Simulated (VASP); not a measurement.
Input of a VASP 6.6.1 run:

File INCAR:

```
SYSTEM = LaV3As3
PREC = Accurate
ENCUT = 500
EDIFF = 1E-6
ISMEAR = 0
SIGMA = 0.1
LREAL = .FALSE.
LASPH = .TRUE.
NELM = 200
ALGO = Normal
ISIF = 2
LWAVE = .FALSE.
LCHARG = .FALSE.
ISPIN = 2
MAGMOM = 0 2 2 2 0 0 0
LORBIT = 11
LMAXMIX = 6
GGA = PE
NBANDS = 46
GGA_COMPAT = .FALSE.
```

File KPOINTS:

```
Automatic mesh
0
G
  4 4 4
  0 0 0
```

Contents of POSCAR:

```
LaV3As3
1.0
    5.3224367400      0.0000000000      0.0000000000
    0.0000000000      5.3224367400      0.0000000000
    0.0000000000      0.0000000000      5.3224367400
La V As
1 3 3
Direct
    0.5000000000      0.5000000000      0.5000000000
    0.5000000000      0.5000000000      0.0000000000
    0.0000000000      0.5000000000      0.5000000000
    0.5000000000      0.0000000000      0.5000000000
    0.5000000000      0.0000000000      0.0000000000
    0.0000000000      0.5000000000      0.0000000000
    0.0000000000      0.0000000000      0.5000000000
```

Potentials or basis: VASP PAW PBE potentials, release 64 (La, V_sv, As).

Command:

```sh
$ cat potpaw_PBE.64/La/POTCAR potpaw_PBE.64/V_sv/POTCAR potpaw_PBE.64/As/POTCAR > POTCAR
$ mpirun -np 1 vasp_std > vasp.out
```

**Question.** Predict the site moments.

**Answer.** La +0.14; V +1.41; As -0.12 μB.

**Question.** Estimate the net moment.

**Answer.** 4.15 μB per cell.

**Question.** What does it give for the pressure?

**Answer.** -4.9 GPa.

Caveat: the cell stands under tension.

Cost: the PBE single point behind this (7 atoms in its input) took 10 min of wall time on one MPI rank of Intel Xeon 8259CL. The host was shared with other jobs.
